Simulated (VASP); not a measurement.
# AlGa3N4 (Pm) in VASP: a series of runs

AlGa3N4 is run at these levels: r2SCAN; tasks: single point.

Everything below comes from runs of VASP 6.6.1. Logs are shortened: lines on timing, memory, paths and dates and some standing lists are left out, and cuts for length are marked.

### Step 1. The cell of the first run

Symmetry: Pm, No. 6, monoclinic system. Conventional cell: a = 5.139 Å, b = 3.163 Å, c = 5.477 Å, α = 90.00°, β = 90.04°, γ = 90.00°. Within 2.5 Å of Al (site symmetry m) lie 4 N at 1.89 to 1.90 Å. Within 2.6 Å of Ga (site symmetry m) lie 4 N at 1.94 to 1.95 Å. Within 2.6 Å of Ga (site symmetry m) lie 4 N at 1.94 to 1.96 Å. Ga (site symmetry m) has 4 N at 1.95 to 1.96 Å within 2.6 Å. N (site symmetry m) has 1 Al at 1.89 Å and 3 Ga at 1.95 Å within 2.5 Å. Within 2.5 Å of N (site symmetry m) lie 2 Al at 1.90 Å and 2 Ga at 1.96 Å. Within 2.6 Å of N (site symmetry m) lie 4 Ga at 1.94 to 1.95 Å. Within 2.5 Å of N (site symmetry m) lie 1 Al at 1.90 Å and 3 Ga at 1.94 Å.

### Step 2. Single point, r2SCAN

POSCAR

```
AlGa3N4
1.0
    5.1389202019      0.0000000000      0.0000171885
    0.0000000000      3.1634143063      0.0000000000
   -0.0036943786      0.0000000000      5.4769945779
Al Ga N
1 3 4
Direct
    0.0005828853      0.5000000000      0.6672982354
    0.4991712869      0.5000000000      0.3350606988
    0.4992511917      0.0000000000      0.8314570704
    0.9998609984      0.0000000000      0.1661913851
    0.1194130440      0.5000000000      0.3406010344
    0.1173310426      0.0000000000      0.8259310373
    0.6202395499      0.0000000000      0.1661937141
    0.6317500112      0.5000000000      0.6672678245
```

INCAR.step1

```
SYSTEM = AlGa3N4
ALGO     = Normal         ! electronic algorithm
EDIFF    = 1E-4           ! SCF threshold, eV
ENCUT    = 520            ! plane-wave cutoff, eV
GGA      = PE             ! functional
ISMEAR   = 0              ! smearing method
LASPH    = .TRUE.         ! aspherical terms in the spheres
LCHARG   = .FALSE.        ! write CHGCAR
LREAL    = .FALSE.        ! projectors in reciprocal space
LWAVE    = .TRUE.         ! write WAVECAR
NBANDS   = 41             ! bands
NELM     = 100            ! most SCF steps
PREC     = Accurate       ! precision mode
SIGMA    = 0.02           ! smearing width, eV
```

INCAR.step2

```
SYSTEM = AlGa3N4
ALGO     = Normal         ! electronic algorithm
EDIFF    = 1E-6           ! SCF threshold, eV
ENCUT    = 520            ! plane-wave cutoff, eV
ISIF     = 2              ! what is computed and relaxed
ISMEAR   = 0              ! smearing method
ISTART   = 1            
LASPH    = .TRUE.         ! aspherical terms in the spheres
LCHARG   = .TRUE.         ! write CHGCAR
LELF     = .TRUE.         ! ELF
LMIXTAU  = .TRUE.       
LREAL    = .FALSE.        ! projectors in reciprocal space
LVHAR    = .TRUE.       
LWAVE    = .FALSE.        ! write WAVECAR
METAGGA  = R2SCAN         ! meta-GGA
NBANDS   = 41             ! bands
NELM     = 100            ! most SCF steps
PREC     = Accurate       ! precision mode
SIGMA    = 0.02           ! smearing width, eV
```

KPOINTS

```
k-points
0
G
  6 8 4
  0 0 0
```

Potentials or basis: VASP PAW PBE potentials, release 64 (Al, Ga_d, N).

Run with:

```sh
$ cat potpaw_PBE.64/Al/POTCAR potpaw_PBE.64/Ga_d/POTCAR potpaw_PBE.64/N/POTCAR > POTCAR
$ cp INCAR.step1 INCAR
$ mpirun -np 1 vasp_std > vasp.out
$ cp INCAR.step2 INCAR
$ mpirun -np 1 vasp_std > vasp.out
```

OUTCAR:

```text
SYSTEM = AlGa3N4
   EDIFF = 1E-6
   ENCUT = 520
   ISIF = 2
   ISMEAR = 0
   ISTART = 1
   LASPH = .TRUE.
   LREAL = .FALSE.
   METAGGA = R2SCAN
   NELM = 100
   PREC = Accurate

 ion  position               nearest neighbor table
   1  0.001  0.500  0.667-   5 1.89   8 1.90   6 1.90   6 1.90   3 3.14   3 3.14
   2  0.499  0.500  0.335-   7 1.94   7 1.94   8 1.94   5 1.95
   3  0.499  0.000  0.831-   7 1.94   8 1.94   8 1.94   6 1.96   1 3.14   1 3.14
   4  1.000  0.000  0.166-   5 1.95   5 1.95   7 1.95   6 1.96
   5  0.119  0.500  0.341-   1 1.89   4 1.95   4 1.95   2 1.95
   6  0.117  0.000  0.826-   1 1.90   1 1.90   4 1.96   3 1.96
   7  0.620  0.000  0.166-   2 1.94   2 1.94   3 1.94   4 1.95
   8  0.632  0.500  0.667-   1 1.90   2 1.94   3 1.94   3 1.94

  LATTYP: Found a simple monoclinic cell.
 ALAT       =     5.1389202019
 B/A-ratio  =     0.6155795735
 C/A-ratio  =     1.0657872877
 COS(beta)  =    -0.0006711817

  Lattice vectors:

 A1 = (   5.1389202019,   0.0000000000,   0.0000171885)
 A2 = (   0.0000000000,   3.1634143063,   0.0000000000)
 A3 = (  -0.0036943786,   0.0000000000,   5.4769945779)

Analysis of symmetry for initial positions (statically):
=====================================================================
 Subroutine PRICEL returns:
 Original cell was already a primitive cell.

 Routine SETGRP: Setting up the symmetry group for a
 simple monoclinic supercell.

 Subroutine GETGRP returns: Found  2 space group operations
 (whereof  2 operations were pure point group operations)
 out of a pool of  4 trial point group operations.

The static configuration has the point symmetry C_1h.

Analysis of symmetry for dynamics (positions and initial velocities):
=====================================================================
 Subroutine PRICEL returns:
 Original cell was already a primitive cell.

 Routine SETGRP: Setting up the symmetry group for a
 simple monoclinic supercell.

 Subroutine GETGRP returns: Found  2 space group operations
 (whereof  2 operations were pure point group operations)
 out of a pool of  4 trial point group operations.

The dynamic configuration has the point symmetry C_1h.

 Subroutine INISYM returns: Found  2 space group operations
 (whereof  2 operations are pure point group operations),
 and found     1 'primitive' translations

----------------------------------------------------------------------------------------

                                     Primitive cell

  volume of cell :      89.0369
[... 108 lines left out ...]
   ISYM   =      2    0-nonsym 1-usesym 2-fastsym
   POTIM  = 0.5000    time-step for ionic-motion
   TEBEG  =    0.0;   TEEND  =   0.0 temperature during run
   PSTRESS=    0.0 pullay stress
   NELECT =      62.0000    total number of electrons
   NUPDOWN=      -1.0000    fix difference up-down
   EMIN   =  10.00;   EMAX   =-10.00  energy-range for DOS
   EFERMI =   0.00;   METHOD = LEGACY
   ISMEAR =     0;   SIGMA  =   0.02  broadening in eV -4-tet -1-fermi 0-gaus
   EFERMI_NEDOS =   21; number of points for ismear=-14 and -15
   IALGO  =     38    algorithm
   IMIX   =      4    mixing-type and parameters
     AMIX     =   0.40;   BMIX     =  1.00
     AMIX_MAG =   1.60;   BMIX_MAG =  1.00
  volume/ion in A,a.u.               =      11.13        75.11
  Fermi-wavevector in a.u.,A,eV,Ry     =   1.451049  2.742084 28.647641  2.105542
  Thomas-Fermi vector in A             =   2.568591
   LORBIT       =      0    0 simple, 1 ext, 2 COOP (PROOUT), +10 PAW based schemes
   METAGGA = R2SCAN    functional components
   LHFCALC =     F    Hartree Fock is set to
   AEXX    =    0.0000 exact exchange contribution
   IVDW    =     0    specifies the selected vdW correction
   LEPSILON=     F    determine dielectric tensor
   LRPA    =     F    only Hartree local field effects (RPA)
 non-spin polarized calculation
 Gauss-broadening in eV      SIGMA  =   0.02
  energy-cutoff  :      520.00
  volume of cell :       89.04
 maximum number of plane-waves:      2414
 NGX is ok and might be reduce to    40

 number of electron      61.9999979 magnetization

 Free energy of the ion-electron system (eV)
  ---------------------------------------------------
  ext. energy  EPLUGINS =         0.00000000
  ---------------------------------------------------
  free energy    TOTEN  =       -84.92903556 eV

  energy without entropy =      -84.92903556  energy(sigma->0) =      -84.92903556

 E-fermi :   5.4315     XC(G=0): -12.3729

 val. band max:        5.3073874101   @ k =   0.0000   0.0000   0.0000
 cond. band min:       8.1923150899   @ k =   0.0000   0.0000   0.0000
 fundamental gap:      2.8849276798
 Fermi energy:         5.4315086593

 k-point     1 :       0.0000    0.0000    0.0000
  band No.  band energies     occupation
      1     -11.3252      2.00000
      2     -10.3103      2.00000
      3     -10.1134      2.00000
      4      -9.8074      2.00000
      5      -8.3374      2.00000
      6      -8.3367      2.00000
[... 1045 lines left out ...]
     40      16.1476      0.00000
     41      16.4435      0.00000

 [... further k-points ...]

------------------------ aborting loop because EDIFF is reached ----------------------------------------

  FORCE on cell =-STRESS in cart. coord.  units (eV):
  Direction    XX          YY          ZZ          XY          YZ          ZX
  --------------------------------------------------------------------------------------
  -------------------------------------------------------------------------------------
  Total        0.4136250      0.3725330      0.4527120      0.0000000      0.0000000      0.0053171
  in kB        7.4429844      6.7035530      8.1463364      0.0000000      0.0000000      0.0956787
  external PRESSURE =       7.4309579 kB  Pullay stress =       0.0000000 kB

 VOLUME and BASIS-vectors are now :
 -----------------------------------------------------------------------------
  energy-cutoff  :      520.00
  volume of cell :       89.04
      direct lattice vectors                 reciprocal lattice vectors
     5.138920202  0.000000000  0.000017188     0.194593408  0.000000000  0.000131258
     0.000000000  3.163414306  0.000000000     0.000000000  0.316114142  0.000000000
    -0.003694379  0.000000000  5.476994578    -0.000000611  0.000000000  0.182581886

 POSITION                                       TOTAL-FORCE (eV/Angst)
 -----------------------------------------------------------------------------------
      0.00053      1.58171      3.65479        -0.005913      0.000000     -0.003973
      2.56396      1.58171      1.83513        -0.004068      0.000000      0.003919
      2.56254      0.00000      4.55389        -0.009469      0.000000      0.004616
      5.13759      0.00000      0.91025        -0.001209      0.000000     -0.007021
      0.61240      1.58171      1.86547        -0.021521      0.000000      0.078024
      0.59990      0.00000      4.52362        -0.045782      0.000000     -0.072036
      3.18675      0.00000      0.91025         0.002301      0.000000     -0.003707
      3.24405      1.58171      3.65463         0.085660      0.000000      0.000177
 -----------------------------------------------------------------------------------
    total drift:                               -0.025405      0.000000      0.002743

  FREE ENERGIE OF THE ION-ELECTRON SYSTEM (eV)
  ---------------------------------------------------
  free  energy   TOTEN  =       -84.9290355602 eV

  energy  without entropy=      -84.9290355602  energy(sigma->0) =      -84.92903556
```

OUTCAR.step1:

```text
SYSTEM = AlGa3N4
   EDIFF = 1E-4
   ENCUT = 520
   GGA = PE
   ISMEAR = 0
   LASPH = .TRUE.
   LREAL = .FALSE.
   NELM = 100
[... 1302 lines left out ...]
      0.59990      0.00000      4.52362        -0.057522      0.000000     -0.089201
      3.18675      0.00000      0.91025         0.003276      0.000000     -0.001262
      3.24405      1.58171      3.65463         0.099051      0.000000      0.002988
 -----------------------------------------------------------------------------------
    total drift:                               -0.002638      0.000000      0.002339

  FREE ENERGIE OF THE ION-ELECTRON SYSTEM (eV)
  ---------------------------------------------------
  free  energy   TOTEN  =       -51.2919232023 eV

  energy  without entropy=      -51.2919232023  energy(sigma->0) =      -51.29192320
```

OSZICAR.step1:

```text
N       E                     dE             d eps       ncg     rms          rms(c)
DAV:   1     0.637343499528E+03    0.63734E+03   -0.28022E+04  6422   0.260E+03
DAV:   2     0.557900175186E+02   -0.58155E+03   -0.54222E+03  6180   0.644E+02
DAV:   3    -0.521501951251E+02   -0.10794E+03   -0.10480E+03  6569   0.195E+02
DAV:   4    -0.596800829164E+02   -0.75299E+01   -0.74602E+01  7882   0.547E+01
DAV:   5    -0.598726308075E+02   -0.19255E+00   -0.19228E+00  6969   0.856E+00    0.160E+01
DAV:   6    -0.510109246242E+02    0.88617E+01   -0.25437E+01 10379   0.583E+01    0.453E+00
DAV:   7    -0.513341173245E+02   -0.32319E+00   -0.44484E+00  6805   0.119E+01    0.400E+00
DAV:   8    -0.513210768326E+02    0.13040E-01   -0.46499E-01  8160   0.905E+00    0.103E+00
DAV:   9    -0.512908291403E+02    0.30248E-01   -0.13353E-01  9210   0.597E+00    0.479E-01
DAV:  10    -0.512915770150E+02   -0.74787E-03   -0.19183E-02  6910   0.105E+00    0.193E-01
DAV:  11    -0.512918651448E+02   -0.28813E-03   -0.20075E-03  8508   0.941E-01    0.398E-02
DAV:  12    -0.512919232023E+02   -0.58058E-04   -0.35613E-04  6484   0.439E-01
   1 F= -.51291923E+02 E0= -.51291923E+02  d E =-.313310E-21
```

Wall time 8.8 min (1 thread of Intel Xeon 6975P-C (Granite Rapids), shared host); peak memory 0.34 GiB.

Results:

* Free energy: -84.9290 eV
* Pressure: 0.7 GPa
* Largest force: 0.086 eV/Å
* Band gap on the k mesh: 2.88 eV

Forces on the atoms (eV/Å):
```
Al  -0.006  0.000 -0.004
Ga  -0.004  0.000  0.004
Ga  -0.009  0.000  0.005
Ga  -0.001  0.000 -0.007
N   -0.022  0.000  0.078
N   -0.046  0.000 -0.072
N    0.002  0.000 -0.004
N    0.086  0.000  0.000
```

Caveat: the PAW data sets were made with another functional, which shifts forces and pressure a little.

### Step 3. Single point, r2SCAN

POSCAR is that of step 2.

INCAR.step1

```
SYSTEM = AlGa3N4
ALGO = Normal
EDIFF = 1E-4
ENCUT = 520
GGA = PE
ISMEAR = 0
LASPH = .TRUE.
LCHARG = .FALSE.
LREAL = .FALSE.
LWAVE = .TRUE.
NBANDS = 41
NELM = 60
PREC = Accurate
SIGMA = 0.05
```

INCAR.step2

```
SYSTEM = AlGa3N4
ALGO = Normal
EDIFF = 1E-7
ENCUT = 520
ISIF = 2
ISMEAR = 0
ISTART = 1
LASPH = .TRUE.
LCHARG = .TRUE.
LELF = .TRUE.
LMIXTAU = .TRUE.
LREAL = .FALSE.
LVHAR = .TRUE.
LWAVE = .FALSE.
METAGGA = R2SCAN
NBANDS = 41
NELM = 60
PREC = Accurate
SIGMA = 0.05
```

KPOINTS is that of step 2.

Potentials or basis: VASP PAW PBE potentials, release 64 (Al, Ga_d, N).

Run with:

```sh
$ cat potpaw_PBE.64/Al/POTCAR potpaw_PBE.64/Ga_d/POTCAR potpaw_PBE.64/N/POTCAR > POTCAR
$ cp INCAR.step1 INCAR
$ mpirun -np 1 vasp_std > vasp.out
$ cp INCAR.step2 INCAR
$ mpirun -np 1 vasp_std > vasp.out
```

Wall time 7.8 min (1 thread of Intel Xeon 6975P-C (Granite Rapids), shared host); peak memory 0.34 GiB.

Results (log left out):

```yaml
Free_energy: -84.9290 eV
Pressure: 0.7 GPa
Largest_force: 0.086 eV/Å
Band_gap_on_the_k_mesh: 2.88 eV
```

Forces in eV/Å, atoms in the order of the input:
```
Al  -0.006  0.000 -0.004
Ga  -0.004  0.000  0.004
Ga  -0.010  0.000  0.005
Ga  -0.001  0.000 -0.007
N   -0.022  0.000  0.078
N   -0.046  0.000 -0.072
N    0.002  0.000 -0.004
N    0.086  0.000  0.000
```

Stress tensor (GPa, compression positive):
```
0.74 0.00 0.01
0.00 0.67 0.00
0.01 0.00 0.81
```

Levels at points of the mesh, in eV from the valence-band top:
| k point | band 27 | band 28 | band 29 | band 30 | band 31 | band 32 | band 33 | band 34 | band 35 | band 36 |
| --- | --- | --- | --- | --- | --- | --- | --- | --- | --- | --- |
| (0.00, 0.00, 0.00) | -1.07 | -0.86 | -0.09 | -0.03 | 0.00 | 2.88 | 5.27 | 5.86 | 6.36 | 7.10 |
| (0.50, 0.00, 0.00) | -1.70 | -0.76 | -0.70 | -0.36 | -0.36 | 5.01 | 5.09 | 5.18 | 5.68 | 8.46 |
| (0.00, 0.50, 0.00) | -3.53 | -2.12 | -2.10 | -1.87 | -1.81 | 6.19 | 6.24 | 7.55 | 7.77 | 8.49 |
| (0.50, 0.50, 0.00) | -3.29 | -1.76 | -1.49 | -1.46 | -1.43 | 6.38 | 6.52 | 6.63 | 6.95 | 8.57 |
| (0.00, 0.00, 0.50) | -1.86 | -0.80 | -0.64 | -0.58 | -0.33 | 5.14 | 5.33 | 6.80 | 7.18 | 8.11 |
| (0.50, 0.00, 0.50) | -1.88 | -1.65 | -1.18 | -1.16 | -1.11 | 5.93 | 6.00 | 6.12 | 6.51 | 8.16 |
| (0.00, 0.50, 0.50) | -2.66 | -2.20 | -2.15 | -1.02 | -0.88 | 5.51 | 5.83 | 6.22 | 6.35 | 6.61 |
| (0.50, 0.50, 0.50) | -1.88 | -1.81 | -1.76 | -1.68 | -1.67 | 4.97 | 5.03 | 5.08 | 5.51 | 7.90 |

Caveat: the PAW data sets were made with another functional, which shifts forces and pressure a little.
